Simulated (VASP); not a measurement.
Input of a VASP 6.6.1 run:

File INCAR:

```
PREC = Accurate ; ENCUT = 520
EDIFF = 1E-6 ; ISMEAR = -1
SIGMA = 0.01 ; LREAL = Auto
LASPH = True ; NELM = 120
ALGO = Normal ; ISIF = 2
LWAVE = False ; LCHARG = True
GGA = CA ; LELF = True
LVHAR = True ; NELECT = 198.0
NBANDS = 126 ; GGA_COMPAT = False
```

The input KPOINTS:

```
Automatic mesh
0
Gamma
  1 1 1
  0.25 0.25 0.25
```

POSCAR

```
SrAl15O24
1.0
    2.4039417622      1.3879164235      4.3742070937
   -4.8078835245      2.7758328471      8.7484141875
    0.0000000000     -5.5516656942      8.7484141875
Al Sr O
15 1 24
Direct
    0.6794787118      0.3220723266      0.3251726580
    0.1454995600      0.0783719983      0.0737768880
    0.3519999677      0.1775631990      0.1758072044
    0.6382420283      0.3185382911      0.8361712062
    0.8370677239      0.4285519729      0.9318834516
    0.1575032472      0.0637745750      0.5771422105
    0.3587776772      0.1771405212      0.6821029093
    0.6335464207      0.8390344069      0.3182224068
    0.8624730103      0.9266474570      0.4190737405
    0.1450680185      0.5786481813      0.0654013649
    0.3521980147      0.6811682560      0.1737708960
    0.6492922735      0.8252701954      0.8252540432
    0.8462162936      0.9311349816      0.9251733923
    0.1303973604      0.5747925576      0.5761583760
    0.3434947230      0.6756086852      0.6800040004
    0.8990659201      0.4452847418      0.4383424420
    0.4476534441      0.0262342564      0.3733976587
    0.9540740312      0.1235629641      0.2774145679
    0.0616686723      0.3791008462      0.2064720813
    0.7460916930      0.2239631837      0.0288327461
    0.3494303255      0.2258207996      0.4828809699
    0.5415199674      0.4729726515      0.1308139058
    0.4439547578      0.0293184167      0.8748298538
    0.9464142246      0.1255669992      0.7773398468
    0.0382841790      0.3765077451      0.7171749281
    0.7684056563      0.2081577591      0.5332936663
    0.2371959952      0.2791159757      0.9731661970
    0.4678219451      0.4713335034      0.6693273781
    0.3960256889      0.5251744223      0.3800087907
    0.9413998732      0.6761622635      0.2269155798
    0.0617474418      0.8804917798      0.2193505880
    0.7440162574      0.7248624464      0.0235398140
    0.2541120039      0.7720658134      0.4691738285
    0.5534972300      0.9818258828      0.1186651391
    0.4420336778      0.5300166188      0.8762803744
    0.9196212068      0.6292007822      0.7778797312
    0.0507620586      0.8723722464      0.7218077764
    0.7450605553      0.7136992227      0.5219274351
    0.2529426107      0.7854853899      0.9559183521
    0.5642012988      0.9485769078      0.6287447031
```

Potentials or basis: VASP PAW LDA potentials, release 64 (Al, Sr_sv, O).

Command:

```console
$ cat potpaw_LDA.64/Al/POTCAR potpaw_LDA.64/Sr_sv/POTCAR potpaw_LDA.64/O/POTCAR > POTCAR
$ mpirun -np 1 vasp_std > vasp.out
```

Question: What does it give for the largest force?

Answer: 0.240 eV/Å.

Forces in eV/Å, atoms in the order of the input:
```
Al  -0.024 -0.045 -0.015
Al   0.028  0.011  0.017
Al   0.023  0.000 -0.025
Al  -0.011  0.043  0.006
Al  -0.013  0.024 -0.024
Al   0.029  0.040  0.071
Al  -0.012  0.017 -0.065
Al   0.031  0.010 -0.011
Al   0.002 -0.007 -0.026
Al  -0.031 -0.034  0.044
Al  -0.027 -0.030 -0.036
Al   0.026  0.030 -0.021
Al  -0.009 -0.001 -0.013
Al   0.024 -0.020  0.037
Al   0.013  0.007 -0.060
Sr   0.121 -0.039 -0.047
O    0.098  0.004 -0.007
O    0.049  0.091  0.044
O   -0.011 -0.017 -0.063
O   -0.065  0.083 -0.012
O    0.095 -0.092  0.064
O   -0.066  0.056  0.013
O    0.094  0.006  0.010
O    0.042  0.038 -0.007
O   -0.034 -0.065 -0.006
O   -0.004 -0.016 -0.051
O    0.054 -0.083  0.012
O   -0.223 -0.045  0.077
O    0.038 -0.011 -0.064
O   -0.007  0.201  0.086
O   -0.063 -0.073  0.019
O   -0.052  0.097 -0.002
O    0.003 -0.082  0.022
O   -0.113 -0.022 -0.002
O    0.107 -0.016 -0.002
O    0.041  0.017  0.017
O   -0.045 -0.091  0.018
O   -0.026  0.057  0.003
O    0.050 -0.116 -0.010
O   -0.134  0.069  0.010
```

Caveat: the k points lie up to 1.22 Å⁻¹ apart, too coarse for converged energies, forces and pressures; the cell carries a net charge on a neutralising background, which shifts energy and pressure.

Cost: the LDA single point behind this (40 atoms in its input) needed 8.9 min on one MPI rank of Intel Xeon 8481C. The host was shared with other jobs.
